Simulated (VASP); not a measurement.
# HW12Br in VASP: a series of runs

The runs below take HW12Br through single point, with PBE+D3(BJ).

All numbers are computed with VASP 6.6.1; they aren't measurements. Logs are shortened: lines on timing, memory, paths and dates and some standing lists are left out, and cuts for length are marked.

## (1) The cell of the first run

The cell holds a slab with vacuum, 14 atoms: a = 5.472 Å, b = 5.472 Å, c = 23.997 Å, α = 90.00°, β = 90.00°, γ = 109.47°.

## (2) Single point, PBE+D3(BJ)

INCAR

```
SYSTEM = HW12Br
PREC = Accurate ; ENCUT = 400
EDIFF = 1E-6 ; ISMEAR = 0
SIGMA = 0.1 ; LREAL = .False.
LASPH = .True. ; NELM = 120
ALGO = Normal ; ISIF = 2
LWAVE = .False. ; LCHARG = .False.
LDIPOL = .True. ; IDIPOL = 3
DIPOL = 0.5 0.5 0.447 ; GGA = PE
IVDW = 12 ; NBANDS = 101
GGA_COMPAT = .False. ; NELMDL = -8
```

KPOINTS

```
regular mesh
0
Gamma
  4 4 1
  0 0 0
```

POSCAR

```
HW12Br
1.0
    5.4721979736      0.0000000000      0.0000000000
   -1.8240659912      5.1592377269      0.0000000000
    0.0000000000      0.0000000000     23.9970309356
W Br H
12 1 1
Direct
    0.2500000000      0.2500000000      0.3333745755
    0.2500000000      0.7500000000      0.3333745755
    0.7500000000      0.2500000000      0.3333745755
    0.7500000000      0.7500000000      0.3333745755
    0.5007686568      0.5013588247      0.4243041781
    0.5015267124     -0.0015267124      0.4236945894
   -0.0012171077      0.5012171077      0.4246016249
   -0.0013588247     -0.0007686568      0.4243041781
    0.7403737993      0.7596262007      0.5169918255
    0.7499287303      0.2488051287      0.5170137584
    0.2511948713      0.7500712697      0.5170137584
    0.2568716092      0.2431283908      0.5124046024
    0.8675183230      0.6324816770      0.6121110798
    1.0931530415      0.4068469585      0.5581297807
```

Potentials or basis: VASP PAW PBE potentials, release 64 (W_sv, Br, H).

The run is started by

```bash
> cat potpaw_PBE.64/W_sv/POTCAR potpaw_PBE.64/Br/POTCAR potpaw_PBE.64/H/POTCAR > POTCAR
> mpirun -np 1 vasp_std > vasp.out
```

OUTCAR:

```text
SYSTEM = HW12Br
   PREC = Accurate
   ENCUT = 400
   EDIFF = 1E-6
   ISMEAR = 0
   LREAL = .False.
   LASPH = .True.
   NELM = 120
   ISIF = 2
   GGA = PE
   IVDW = 12
   NELMDL = -8
 IVDW          = 12

 ion  position               nearest neighbor table
   1  0.250  0.250  0.333-   8 2.70   5 2.70   3 2.74   3 2.74   2 2.74   2 2.74   6 3.12   7 3.14
                             4 3.16   4 3.16
   2  0.250  0.750  0.333-   6 2.68   7 2.70   4 2.74   4 2.74   1 2.74   1 2.74   5 3.12   8 3.12
                             3 3.16   3 3.16
   3  0.750  0.250  0.333-   6 2.68   7 2.70   1 2.74   1 2.74   4 2.74   4 2.74   8 3.12   5 3.12
                             2 3.16   2 3.16
   4  0.750  0.750  0.333-   5 2.69   8 2.69   2 2.74   2 2.74   3 2.74   3 2.74   6 3.10   7 3.12
                             1 3.16   1 3.16
   5  0.501  0.501  0.424-  12 2.64   4 2.69   1 2.70   6 2.72   7 2.73   9 2.73   7 2.75   6 2.75
                             2 3.12   3 3.12   8 3.15  11 3.15  10 3.16   8 3.17
   6  0.502  0.998  0.424-   2 2.68   3 2.68   8 2.72   5 2.72  11 2.74  10 2.74   8 2.75   5 2.75
                            12 3.05   9 3.09   4 3.10   1 3.12   7 3.16   7 3.16
   7  0.999  0.501  0.425-   2 2.70   3 2.70  11 2.73  10 2.73   5 2.73   8 2.73   5 2.75   8 2.75
                             4 3.12  12 3.12   1 3.14   6 3.16   6 3.16   9 3.20
   8  0.999  0.999  0.424-  12 2.64   4 2.69   1 2.70   6 2.72   7 2.73   9 2.73   7 2.75   6 2.75
                             3 3.12   2 3.12   5 3.15  10 3.15  11 3.16   5 3.17
   9  0.740  0.760  0.517-  13 2.55  11 2.66  10 2.66   8 2.73   5 2.73  11 2.81  10 2.81   6 3.09
                            12 3.16  12 3.16   7 3.20
  10  0.750  0.249  0.517-  14 2.04   9 2.66  12 2.69   7 2.73   6 2.74  12 2.79   9 2.81  13 3.02
                             8 3.15  11 3.15   5 3.16  11 3.17
  11  0.251  0.750  0.517-  14 2.04   9 2.66  12 2.69   7 2.73   6 2.74  12 2.79   9 2.81  13 3.02
                             5 3.15  10 3.15   8 3.16  10 3.17
  12  0.257  0.243  0.512-  14 1.83   8 2.64   5 2.64  10 2.69  11 2.69  10 2.79  11 2.79   6 3.05
                             7 3.12   9 3.16   9 3.16
  13  0.868  0.632  0.612-   9 2.55  11 3.02  10 3.02
  14  0.093  0.407  0.558-  12 1.83  10 2.04  11 2.04

  LATTYP: Found a base centered orthorhombic cell.
 ALAT       =     6.3187499463
 B/A-ratio  =     1.4142135624
 C/A-ratio  =     3.7977497352

  Lattice vectors:

 A1 = (   5.4721979736,   0.0000000000,   0.0000000000)
 A2 = (  -1.8240659912,   5.1592377269,   0.0000000000)
 A3 = (   0.0000000000,   0.0000000000,  23.9970309356)

Analysis of symmetry for initial positions (statically):
=====================================================================
 Subroutine PRICEL returns:
 Original cell was already a primitive cell.

 Routine SETGRP: Setting up the symmetry group for a
 base centered orthorhombic supercell.

 Subroutine GETGRP returns: Found  2 space group operations
 (whereof  1 operations were pure point group operations)
 out of a pool of  8 trial point group operations.

The static configuration has the point symmetry C_1 .
 The point group associated with its full space group is C_1h.

Analysis of symmetry for dynamics (positions and initial velocities):
=====================================================================
 Subroutine PRICEL returns:
 Original cell was already a primitive cell.

 Routine SETGRP: Setting up the symmetry group for a
 base centered orthorhombic supercell.

 Subroutine GETGRP returns: Found  2 space group operations
 (whereof  1 operations were pure point group operations)
 out of a pool of  8 trial point group operations.

The dynamic configuration has the point symmetry C_1 .
 The point group associated with its full space group is C_1h.

 Subroutine INISYM returns: Found  2 space group operations
 (whereof  1 operations are pure point group operations),
 and found     1 'primitive' translations

----------------------------------------------------------------------------------------

                                     Primitive cell

  volume of cell :     677.4931

  direct lattice vectors                    reciprocal lattice vectors
     5.472197974  0.000000000  0.000000000     0.182741927  0.064609028  0.000000000
    -1.824065991  5.159237727  0.000000000     0.000000000  0.193827083  0.000000000
     0.000000000  0.000000000 23.997030936     0.000000000  0.000000000  0.041671822

  length of vectors
     5.472197974  5.472197974 23.997030936     0.193827083  0.193827083  0.041671822

  position of ions in fractional coordinates (direct lattice)
     0.250000000  0.250000000  0.333374576
     0.250000000  0.750000000  0.333374576
     0.750000000  0.250000000  0.333374576
     0.750000000  0.750000000  0.333374576
     0.500768657  0.501358825  0.424304178
     0.501526712  0.998473288  0.423694589
     0.998782892  0.501217108  0.424601625
     0.998641175  0.999231343  0.424304178
     0.740373799  0.759626201  0.516991825
     0.749928730  0.248805129  0.517013758
     0.251194871  0.750071270  0.517013758
     0.256871609  0.243128391  0.512404602
     0.867518323  0.632481677  0.612111080
     0.093153042  0.406846958  0.558129781

  ion indices of the primitive-cell ions
   primitive index   ion index
                 1           1
                 2           2
                 3           3
                 4           4
                 5           5
                 6           6
                 7           7
                 8           8
                 9           9
                10          10
                11          11
                12          12
                13          13
                14          14

----------------------------------------------------------------------------------------

 KPOINTS: regular mesh

Automatic generation of k-mesh.
 Grid dimensions read from file:
 generate k-points for:    4    4    1

 Generating k-lattice:

  Cartesian coordinates                     Fractional coordinates (reciprocal lattice)
     0.045685482  0.016152257  0.000000000     0.250000000  0.000000000  0.000000000
     0.000000000  0.048456771  0.000000000     0.000000000  0.250000000  0.000000000
     0.000000000  0.000000000  0.041671822     0.000000000  0.000000000  1.000000000

  Length of vectors
     0.048456771  0.048456771  0.041671822

  Shift w.r.t. Gamma in fractional coordinates (k-lattice)
     0.000000000  0.000000000  0.000000000

 Subroutine IBZKPT returns following result:
 ===========================================

 Found      7 irreducible k-points:

 Following reciprocal coordinates:
            Coordinates               Weight
  0.000000  0.000000  0.000000      1.000000
  0.250000  0.000000  0.000000      4.000000
  0.500000  0.000000  0.000000      2.000000
  0.250000  0.250000  0.000000      2.000000
  0.500000  0.250000  0.000000      4.000000
 -0.250000  0.250000  0.000000      2.000000
  0.500000  0.500000  0.000000      1.000000
   k-points           NKPTS =      7   k-points in BZ     NKDIM =      7   number of bands    NBANDS=    101
   number of dos      NEDOS =    301   number of ions     NIONS =     14
   total plane-waves  NPLWV = 207360
   dimension x,y,z NGX =    36 NGY =   36 NGZ =  160
   dimension x,y,z NGXF=    72 NGYF=   72 NGZF=  320
   ions per type =              12   1   1
   NGX,Y,Z   is equivalent  to a cutoff of  10.94, 10.94, 11.08 a.u.
   NGXF,Y,Z  is equivalent  to a cutoff of  21.87, 21.87, 22.17 a.u.
 SYSTEM =  HW12Br
   PREC   = accura    normal or accurate (medium, high low for compatibility)
   ISTART =      0    job   : 0-new  1-cont  2-samecut
   ICHARG =      2    charge: 1-file 2-atom 10-const
   ISPIN  =      1    spin polarized calculation?
   LNONCOLLINEAR =      F non collinear calculations
   LSORBIT =      F    spin-orbit coupling
   LASPH  =      T    aspherical Exc in radial PAW
   ENCUT  =  400.0 eV  29.40 Ry    5.42 a.u.   8.92  8.92 39.13*2*pi/ulx,y,z
   NELM   =    120;   NELMIN=  2; NELMDL= -8     # of ELM steps
   EDIFF  = 0.1E-05   stopping-criterion for ELM
   LREAL  =      F    real-space projection
[... 7 lines left out ...]
   TEBEG  =    0.0;   TEEND  =   0.0 temperature during run
   PSTRESS=    0.0 pullay stress
   NELECT =     176.0000    total number of electrons
   NUPDOWN=      -1.0000    fix difference up-down
   EMIN   =  10.00;   EMAX   =-10.00  energy-range for DOS
   EFERMI =   0.00;   METHOD = LEGACY
   ISMEAR =     0;   SIGMA  =   0.10  broadening in eV -4-tet -1-fermi 0-gaus
   EFERMI_NEDOS =   21; number of points for ismear=-14 and -15
   IALGO  =     38    algorithm
   IMIX   =      4    mixing-type and parameters
     AMIX     =   0.40;   BMIX     =  1.00
     AMIX_MAG =   1.60;   BMIX_MAG =  1.00
  volume/ion in A,a.u.               =      48.39       326.57
  Fermi-wavevector in a.u.,A,eV,Ry     =   1.044586  1.973981 14.846125  1.091159
  Thomas-Fermi vector in A             =   2.179345
   LORBIT       =      0    0 simple, 1 ext, 2 COOP (PROOUT), +10 PAW based schemes
   GGA     = PE    functional components
   LHFCALC =     F    Hartree Fock is set to
   AEXX    =    0.0000 exact exchange contribution
   IVDW    =    12    specifies the selected vdW correction
   LEPSILON=     F    determine dielectric tensor
   LRPA    =     F    only Hartree local field effects (RPA)
 non-spin polarized calculation
 Gauss-broadening in eV      SIGMA  =   0.10
  energy-cutoff  :      400.00
  volume of cell :      677.49
 maximum number of plane-waves:     12348
   NGX = 17   NGY = 17   NGZ = 79

 dipolmoment           0.000000      0.000000      0.477816 electrons x Angstroem

 number of electron     176.0000028 magnetization

 dipolmoment           0.000000      0.000000     -0.039477 electrons x Angstroem

 Free energy of the ion-electron system (eV)
  ---------------------------------------------------
  ext. energy  EPLUGINS =         0.00000000
  ---------------------------------------------------
  free energy    TOTEN  =      -151.30228706 eV

  energy without entropy =     -151.26027006  energy(sigma->0) =     -151.28127856

 E-fermi :   0.2016     XC(G=0):  -5.0521

 val. band max:        0.1471832357   @ k =   0.2500   0.2500   0.0000
 cond. band min:       0.2433371978   @ k =   0.5000   0.2500   0.0000
 fundamental gap:      0.0961539621
 Fermi energy:         0.2016039554

 k-point     1 :       0.0000    0.0000    0.0000
  band No.  band energies     occupation
      1     -73.9527      2.00000
      2     -73.8913      2.00000
      3     -73.8896      2.00000
      4     -73.8434      2.00000
      5     -73.8152      2.00000
      6     -73.7980      2.00000
[... 92 lines left out ...]
     99       2.4811      0.00000
    100       2.4903      0.00000

 k-point     2 :       0.2500    0.0000    0.0000
  band No.  band energies     occupation
      1     -73.9418      2.00000
      2     -73.8974      2.00000
      3     -73.8830      2.00000
      4     -73.8440      2.00000
      5     -73.8195      2.00000
      6     -73.7989      2.00000
[... 504 lines left out ...]
     99       1.9190      0.00000
    100       2.0906      0.00000

 k-point     7 :       0.5000    0.5000    0.0000
  band No.  band energies     occupation
      1     -73.9201      2.00000
      2     -73.8899      2.00000
      3     -73.8708      2.00000
      4     -73.8492      2.00000
      5     -73.8151      2.00000
      6     -73.8136      2.00000
[... 92 lines left out ...]
     99       1.2268      0.00000
    100       1.3382      0.00000
 [bands above 100 left out]

------------------------ aborting loop because EDIFF is reached ----------------------------------------

 vacuum level on the upper side and lower side of the slab       (xc-potential included)        -0.282        -0.039

 Edisp (eV)   -5.82639

 E8    (eV) :    -3.0631

  FORCE on cell =-STRESS in cart. coord.  units (eV):
  Direction    XX          YY          ZZ          XY          YZ          ZX
  --------------------------------------------------------------------------------------
  -------------------------------------------------------------------------------------
  Total      -8.60670   -11.24435     0.43668    -3.73021    -0.02345     0.03316
  in kB     -20.35365   -26.59134     1.03269    -8.82143    -0.05546     0.07843
  external pressure =      -15.30 kB  Pullay stress =        0.00 kB

 VOLUME and BASIS-vectors are now :
 -----------------------------------------------------------------------------
  energy-cutoff  :      400.00
  volume of cell :      677.49
      direct lattice vectors                 reciprocal lattice vectors
     5.472197974  0.000000000  0.000000000     0.182741927  0.064609028  0.000000000
    -1.824065991  5.159237727  0.000000000     0.000000000  0.193827083  0.000000000
     0.000000000  0.000000000 23.997030936     0.000000000  0.000000000  0.041671822

 POSITION                                       TOTAL-FORCE (eV/Angst)
 -----------------------------------------------------------------------------------
      0.91203      1.28981      8.00000         0.018891     -0.013358     -0.047768
      0.00000      3.86943      8.00000         0.010224      0.105504      0.036997
      3.64813      1.28981      8.00000        -0.096062     -0.044807      0.036997
      2.73610      3.86943      8.00000         0.067520     -0.047744     -0.167855
      1.82579      2.58663     10.18204         0.001086     -0.002682     -0.002857
      0.92317      5.15136     10.16741        -0.005418      0.003831      0.012314
      4.55128      2.58590     10.18918        -0.001326      0.000937     -0.004262
      3.64210      5.15527     10.18204         0.002891     -0.000130     -0.002857
      2.66586      3.91909     12.40627         0.001499     -0.001060     -0.008115
      3.64992      1.28364     12.40680        -0.007644      0.000965      0.030390
      0.00641      3.86980     12.40680        -0.003458      0.006885      0.030390
      0.96217      1.25436     12.29619        -0.005464      0.003864      0.041329
      3.59354      3.26312     14.68885         0.010070     -0.007120      0.044108
     -0.23236      2.09902     13.39346         0.007192     -0.005085      0.001189
 -----------------------------------------------------------------------------------
    total drift:                               -0.000285      0.000202     -0.004699

  FREE ENERGIE OF THE ION-ELECTRON SYSTEM (eV)
  ---------------------------------------------------
  free  energy   TOTEN  =      -157.1286732401 eV

  energy  without entropy=     -157.0866562403  energy(sigma->0) =     -157.10766474

 vacuum level on the upper side and lower side of the slab         4.663         4.919
```

Run time: 14 min. Hardware: 1 thread of Oxide Virtual Turin-like, shared host; peak memory 0.55 GiB.

What came out:

```yaml
Free_energy: -157.1287 eV
Largest_force: 0.187 eV/Å
Band_gap_on_the_k_mesh: zero (bands 88 and 89 overlap by 1.32 eV)
Dispersion_energy_per_atom: -0.416 eV
```

Forces on the atoms (eV/Å):
```
W    0.019 -0.013 -0.048
W    0.010  0.106  0.037
W   -0.096 -0.045  0.037
W    0.068 -0.048 -0.168
W    0.001 -0.003 -0.003
W   -0.005  0.004  0.012
W   -0.001  0.001 -0.004
W    0.003  0.000 -0.003
W    0.001 -0.001 -0.008
W   -0.008  0.001  0.030
W   -0.003  0.007  0.030
W   -0.005  0.004  0.041
Br   0.010 -0.007  0.044
H    0.007 -0.005  0.001
```

Levels at points of the mesh, in eV from the Fermi level:
| k point | band 84 | band 85 | band 86 | band 87 | band 88 | band 89 | band 90 | band 91 | band 92 | band 93 |
| --- | --- | --- | --- | --- | --- | --- | --- | --- | --- | --- |
| (0.00, 0.00, 0.00) | -0.17 | 0.10 | 0.41 | 0.69 | 0.82 | 1.10 | 1.33 | 1.44 | 1.63 | 1.70 |
| (0.50, 0.00, 0.00) | -1.03 | -0.99 | -0.84 | -0.78 | -0.34 | 0.12 | 0.37 | 0.42 | 0.52 | 0.72 |
| (0.50, 0.50, 0.00) | -0.95 | -0.93 | -0.72 | -0.68 | -0.59 | -0.50 | -0.35 | -0.11 | 0.18 | 0.45 |

Caveat: spin-orbit coupling is left out, which moves the levels of the heavy elements.

## (3) Single point, PBE+D3(BJ)

INCAR

```
  PREC = Accurate
  ENCUT = 400
  EDIFF = 1E-6
  ISMEAR = 0
  SIGMA = 0.1
  LREAL = F
  LASPH = T
  NELM = 120
  ALGO = Normal
  ISIF = 2
  LWAVE = F
  LCHARG = F
  LDIPOL = T
  IDIPOL = 3
  DIPOL = 0.5 0.5 0.456
  GGA = PE
  IVDW = 12
  NBANDS = 101
  GGA_COMPAT = F
  NELMDL = -8
```

KPOINTS

```
regular mesh
0
Gamma
  4 4 1
```

POSCAR

```
HW12Br
1.0
    5.4721979736      0.0000000000      0.0000000000
   -1.8240659912      5.1592377269      0.0000000000
    0.0000000000      0.0000000000     23.9970309356
W Br H
12 1 1
Direct
    0.2500000000      0.2500000000      0.3333745755
    0.2500000000      0.7500000000      0.3333745755
    0.7500000000      0.2500000000      0.3333745755
    0.7500000000      0.7500000000      0.3333745755
    0.4998401773      0.4995898710      0.4243411249
    0.5016293280     -0.0016293280      0.4243651611
   -0.0012077496      0.5012077496      0.4244633043
    0.0004101290      0.0001598227      0.4243411249
    0.7494616509      0.7505383491      0.5185673542
    0.7498495430      0.2486236620      0.5146775933
    0.2513763380      0.7501504570      0.5146775933
    0.2502637498      0.2497362502      0.5147722049
    0.8021786500      0.6978213500      0.6328911164
    0.6591803494      0.8408196506      0.6631614946
```

Potentials or basis: VASP PAW PBE potentials, release 64 (W_sv, Br, H).

The run is started by

```bash
> cat potpaw_PBE.64/W_sv/POTCAR potpaw_PBE.64/Br/POTCAR potpaw_PBE.64/H/POTCAR > POTCAR
> mpirun -np 1 vasp_std > vasp.out
```

Wall time 15 min (1 thread of Oxide Virtual Turin-like, shared host); peak memory 0.56 GiB.

Results (log left out):

```
Free energy                : -154.8709 eV
Largest force              : 0.102 eV/Å
Band gap on the k mesh     : zero (bands 88 and 89 overlap by 1.39 eV)
Dispersion energy per atom : -0.405 eV
```

Forces on the atoms (eV/Å):
```
W    0.007 -0.005  0.055
W   -0.007  0.008 -0.048
W   -0.010  0.004 -0.048
W    0.010 -0.007 -0.101
W    0.002  0.001  0.000
W    0.000  0.000  0.002
W   -0.001  0.001  0.000
W    0.000 -0.002  0.000
W    0.001 -0.001  0.031
W    0.003  0.001  0.033
W    0.000 -0.003  0.033
W   -0.003  0.002  0.037
Br   0.005 -0.004  0.006
H   -0.005  0.003  0.001
```

Levels at points of the mesh, in eV from the Fermi level:
```csv
k point,band 85,band 86,band 87,band 88,band 89,band 90,band 91,band 92
"(0.00, 0.00, 0.00)",0.09,0.32,0.52,0.88,1.38,1.47,1.52,1.57
"(0.50, 0.00, 0.00)",-0.85,-0.76,-0.74,-0.70,0.28,0.34,0.51,0.62
"(0.50, 0.50, 0.00)",-0.89,-0.74,-0.60,-0.58,-0.52,-0.47,-0.09,-0.01
```

Caveat: spin-orbit coupling is left out, which moves the levels of the heavy elements.

The gap in the log of VASP goes by the Fermi energy; the results here count the filled bands.